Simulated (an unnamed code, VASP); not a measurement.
# Two plane-wave programs on Li

The input INCAR:

```
  PREC = Accurate
  ENCUT = 520
  EDIFF = 1E-7
  ISMEAR = 0
  SIGMA = 0.1
  LREAL = False
  LASPH = True
  NELM = 100
  ALGO = Normal
  ISIF = 2
  LWAVE = False
  LCHARG = False
  GGA = PE
  NBANDS = 22
```

File KPOINTS:

```
Automatic mesh
0
Gamma
  4 4 2
```

The input POSCAR:

```
Li
1.0
    4.5557215200     -2.6158386800      0.0000000000
    4.5557215200      2.6158386800      0.0000000000
   -3.9842507500      0.0000000000      9.1380540700
Li
8
Direct
    0.4733890000      0.0069690300      0.9595650000
    0.7789220200      0.6919120300      0.2715819900
    0.9930309700      0.5266110000      0.0404350000
    0.3080879700      0.2210779800      0.7284180100
    0.9932559700      0.0067440300      0.5000000000
    0.0090980000      0.5021630200      0.5129289900
    0.4978369800      0.9909020000      0.4870710100
    0.4804429900      0.5195570100      0.0000000000
```

Input for the unnamed code:

```yaml
crystal:
  lattice:
    - [4.55572152, -2.61583868, 0.0]
    - [4.55572152, 2.61583868, 0.0]
    - [-3.98425075, 0.0, 9.13805407]
  atoms:
    - { symbol: Li, position: [0.473389, 0.00696903, 0.959565] }
    - { symbol: Li, position: [0.77892202, 0.69191203, 0.27158199] }
    - { symbol: Li, position: [0.99303097, 0.526611, 0.040435] }
    - { symbol: Li, position: [0.30808797, 0.22107798, 0.72841801] }
    - { symbol: Li, position: [0.99325597, 0.00674403, 0.5] }
    - { symbol: Li, position: [0.009098, 0.50216302, 0.51292899] }
    - { symbol: Li, position: [0.49783698, 0.990902, 0.48707101] }
    - { symbol: Li, position: [0.48044299, 0.51955701, 0.0] }
basis:
  ecutwfc: 420
kpoints:
  mp_grid: { grid: [4, 4, 2] }
hamiltonian:
  xc: pbe
scf:
  occupations: { method: gaussian, width: 0.1 }
  lower_state_search: "off"
output:
  forces: true
  stress: true
  eigenvalues: true
```

Alike in both runs: task single point; functional PBE; k mesh 4 × 4 × 2; occupations gaussian, width 0.1 eV; no spin polarisation.

|  | VASP | unnamed code |
| --- | --- | --- |
| version | VASP 6.6.1 | unnamed code |
| potentials or method | VASP PAW PBE potentials, release 64 (Li_sv) | scalar-relativistic, plane waves, PAW |
| plane-wave cutoff (eV) | 520 | 420 |
| valence electrons in the cell | 24 | 24 |

|  | VASP | unnamed code | unnamed code less VASP |
| --- | --- | --- | --- |
| gap on the k mesh at the Fermi level (eV) | none | none | - |
| rms of the force components (eV/Å) | 0.230 | 0.228 | -0.0019 |

Atom by atom the forces differ by 0.002 eV/Å (rms over components). A gap of «none» marks a metal or a gap that the smearing closes.

Noted on VASP's run: the cutoff is under 1.25 times that of the potentials, so the pressure is a little rough.

Time and hardware:

- unnamed code: 3.3 s of wall time on 1 thread of an Arm Neoverse V2, started by `dft run input.yaml --threads 1 --pin off --max-ram 2560MiB --backend cpu --events-out ev --progress --plain --runs-dir out`.

Each time is that of a single run on a host shared with other jobs, which can slow it. A time includes anything else that the run computed. The unnamed code was a development build.
